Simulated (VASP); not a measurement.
Crystal: Zn.

```xyz
2
Lattice="2.7900 0.0000 0.0000 -1.3950 2.4162 0.0000 0.0000 0.0000 4.5561" Properties=species:S:1:pos:R:3 pbc="T T T"
Zn    0.0000    1.6108    1.1390
Zn    1.3950    0.8054    3.4171
```

```yaml
Program: VASP 6.6.1
Task: relaxation of cell and atoms
Functional: PBE
Potentials_or_basis: VASP PAW PBE potentials, release 64 (Zn)
Cutoff: 600 eV
k_mesh: 19 × 19 × 10
Occupations: fermi-dirac, width 0.1 eV
Spin: no spin polarisation
```

At the start: pressure -1.5 GPa; volume 15.36 Å³/atom.

Question: Where does the relaxation end?

Answer: Over 20 steps the energy falls by 16.4 meV/atom and the volume is 15.23 Å³/atom (-0.8 %); space group P6_3/mmc (No. 194, to 0.1 Å) before and after.

Step by step:
```
step  energy change (eV)  largest force (eV/Å)  pressure (GPa)  volume (Å³)
   1              0.0000                0.0000           -1.50        30.71
   2             -0.0053                0.0000            0.20        30.08
   3             -0.0056                0.0000            0.02        30.01
   4             -0.0059                0.0000            0.47        29.86
   5             -0.0095                0.0000            0.54        29.83
   6             -0.0203                0.0000            1.07        29.70
   7             -0.0215                0.0000            3.27        29.35
   8             -0.0263                0.0000            1.68        29.55
   9             -0.0262                0.0000            2.35        29.46
  10             -0.0278                0.0000            2.01        29.60
  11             -0.0293                0.0000            1.65        29.83
  12             -0.0293                0.0000            1.01        30.27
  13             -0.0298                0.0000            1.69        30.01
  14             -0.0297                0.0000            1.22        30.16
  15             -0.0298                0.0000            1.32        30.07
  16             -0.0313                0.0000            1.04        30.19
  17             -0.0328                0.0000            0.04        30.44
  18             -0.0329                0.0000           -0.09        30.47
  19             -0.0329                0.0000            0.07        30.47
  20             -0.0329                0.0000            0.04        30.47
```

Final structure:
```yaml
crystal:
  lattice:
    - [2.65729, 0.00000, 0.00000]
    - [-1.32865, 2.30128, 0.00000]
    - [0.00000, 0.00000, 4.98242]
  atoms:
    - { symbol: Zn, position: [0.33333, 0.66667, 0.25000] }
    - { symbol: Zn, position: [0.66667, 0.33333, 0.75000] }
```

The PBE cell relaxation behind this (2 atoms in its input) needed 37 min of wall time on one MPI rank of AMD EPYC 7R43 (Zen 3). The command was `mpirun -np 1 vasp_std > vasp.out`. The host was shared, so the time is rough.
